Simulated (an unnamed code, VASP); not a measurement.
# Two plane-wave programs on SiRu

```
Si Ru
1.0
     2.84562    0.00000    0.00000
    -1.42281    2.46438    0.00000
     0.00000    0.00000    4.64691
Si Ru
1 1
Direct
  0.66667 0.33333 0.50000
  0.33333 0.66667 0.00000
```

Alike in both runs: task single point; functional PBE; k mesh 6 × 6 × 4; occupations gaussian, width 0.1 eV; no spin polarisation.

|  | VASP | unnamed code |
| --- | --- | --- |
| version | VASP 6.6.1 | unnamed code |
| potentials or method | VASP PAW PBE potentials, release 64 (Si, Ru_pv), cutoff 500 eV | scalar-relativistic, plane waves, PAW |
| valence electrons in the cell | 18 | 20 |

```csv
,VASP,unnamed code,unnamed code less VASP
gap on the k mesh at the Fermi level (eV),none,none,-
pressure (GPa),-26.0,-25.9,+0.02
"traceless stress, the component that is largest in VASP (GPa)",-20.80,-20.85,-0.046
```

A gap of «none» marks a metal or a gap that the smearing closes. VASP's potentials hold 18 valence electrons a cell and the unnamed code's 20, so a difference there can come from the potentials and not from the codes.

The k mesh is coarse, so the values compare programs but aren't converged.

How long it took:

- unnamed code: 2.2 s of wall time on 1 thread of an Arm Neoverse N1, started by `dft run input.yaml --threads 1 --pin off --max-ram 2560MiB --backend cpu --events-out ev --progress --plain --runs-dir out`.

Each run was timed once on a host shared with other jobs, which can slow it. A time includes anything else that the run computed. The unnamed code was a development build. These times show the scale of the cost.
